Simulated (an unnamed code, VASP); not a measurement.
KCr: VASP beside the unnamed code

```
CELL_PARAMETERS angstrom
3.67580 0.00000 0.00000
0.00000 3.67580 0.00000
0.00000 0.00000 3.67580
ATOMIC_POSITIONS crystal
K 0.00000 0.00000 0.00000
Cr 0.50000 0.50000 0.50000
```

Alike in both runs: task relaxation of cell and atoms; functional PBE; k mesh 6 × 6 × 6; occupations gaussian, width 0.1 eV; collinear spin.

|  | VASP | unnamed code |
| --- | --- | --- |
| version | VASP 6.6.1 | unnamed code |
| potentials or method | VASP PAW PBE potentials, release 64 (K_sv, Cr_pv), cutoff 600 eV | scalar-relativistic, plane waves, PAW |
| valence electrons in the cell | 21 | 23 |

```csv
,VASP,unnamed code,unnamed code less VASP
"gap on the k mesh at the Fermi level, each at its own relaxed structure (eV)",none,none,-
net moment per atom (μB),2.58,2.59,+0.002
size of the moment on the site where the two differ most (μB),4.25,4.69,+0.443
relaxed volume (Å³/atom),37.64,38.35,+0.707
relaxed cell length with the largest relative difference (Å),4.222,4.249,+0.0263
```

Site moments also hang on the region over which each program counts them. A gap of «none» marks a metal or a gap that the smearing closes. VASP's potentials hold 21 valence electrons a cell and the unnamed code's 23, so a difference there can come from the potentials and not from the codes.

Noted on VASP's run: the volume moved by over 15 %.

Cost of the runs:

- unnamed code: 22 s of wall time on 1 thread of an Arm Neoverse V2, started by `dft run input.yaml --threads 1 --pin off --max-ram 2560MiB --backend cpu --events-out ev --progress --plain --runs-dir out`.

Each time is that of a single run on a shared host, so it is rough. The unnamed code's time covers its whole relaxation, of 8 steps. The unnamed code was a development build.
